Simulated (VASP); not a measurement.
Set up this calculation in VASP 6.6.1, as the native input.

- Task: single point
- Functional: r2SCAN
- Potentials or basis: VASP PAW PBE potentials, release 64 (Sn_d, O)
- Cutoff: 520 eV
- k mesh: 12 × 12 × 1
- Occupations: gaussian, width 0.01 eV
- Spin: no spin polarisation
- Dipole correction: yes
- Further INCAR settings: ALGO = Normal; EDIFF = 1e-06; NBANDS = 20

SnO2, a slab with vacuum:

```
Sn O
1.0
     3.06210    0.00000    0.00000
    -1.53105    2.66511    0.00000
     0.00000    0.00000   28.88642
Sn O
1 2
Direct
  0.33359 0.66718 0.31157
  0.66654 0.33308 0.35334
  0.66654 0.33308 0.26979
```

This cell differs from its parent crystal: uniaxial y strain +0.5%.

The input as run:

POSCAR

```
SnO2
1.0
    3.0620985980      0.0000000000      0.0000000000
   -1.5310492990      2.6651144507      0.0000000000
    0.0000000000      0.0000000000     28.8864204808
Sn O
1 2
Direct
    0.3335889748      0.6671779496      0.3115650832
    0.6665388459      0.3330776919      0.3533444184
    0.6665388459      0.3330776919      0.2697857480
```

INCAR.step1

```
SYSTEM = SnO2
ALGO = Normal
DIPOL = 0.5 0.5 0.312
EDIFF = 1E-4
ENCUT = 520
GGA = PE
IDIPOL = 3
ISMEAR = 0
LASPH = .True.
LCHARG = .False.
LDIPOL = .True.
LREAL = .False.
LWAVE = .True.
NBANDS = 20
NELM = 60
PREC = Accurate
SIGMA = 0.01
```

INCAR.step2

```
SYSTEM = SnO2
ALGO = Normal
DIPOL = 0.5 0.5 0.312
EDIFF = 1E-6
ENCUT = 520
IDIPOL = 3
ISIF = 2
ISMEAR = 0
ISTART = 1
LASPH = .True.
LCHARG = .True.
LDIPOL = .True.
LELF = .True.
LMIXTAU = .True.
LREAL = .False.
LVACPOTAV = .True.
LVHAR = .True.
LWAVE = .False.
METAGGA = R2SCAN
NBANDS = 20
NELM = 60
PREC = Accurate
SIGMA = 0.01
```

KPOINTS

```
k-points
0
Gamma
  12 12 1
  0 0 0
```

Potentials or basis: VASP PAW PBE potentials, release 64 (Sn_d, O).

Command:

```sh
$ cat potpaw_PBE.64/Sn_d/POTCAR potpaw_PBE.64/O/POTCAR > POTCAR
$ cp INCAR.step1 INCAR
$ mpirun -np 1 vasp_std > vasp.out
$ cp INCAR.step2 INCAR
$ mpirun -np 1 vasp_std > vasp.out
```

Results of the run:

The largest force is 0.109 eV/Å and the band gap on the k mesh is 0.99 eV (least direct gap 1.70 eV). The ionisation potential of the upper face is 8.84 eV.

Caveat: the cell differs from its parent crystal (uniaxial y strain +0.5%); the PAW data sets were made with another functional, which shifts forces and pressure a little; spin-orbit coupling is left out, which moves the levels of the heavy elements.

It took 47 min on 1 thread of Intel Xeon 8259CL, with other jobs on the host, peak memory 0.46 GiB.
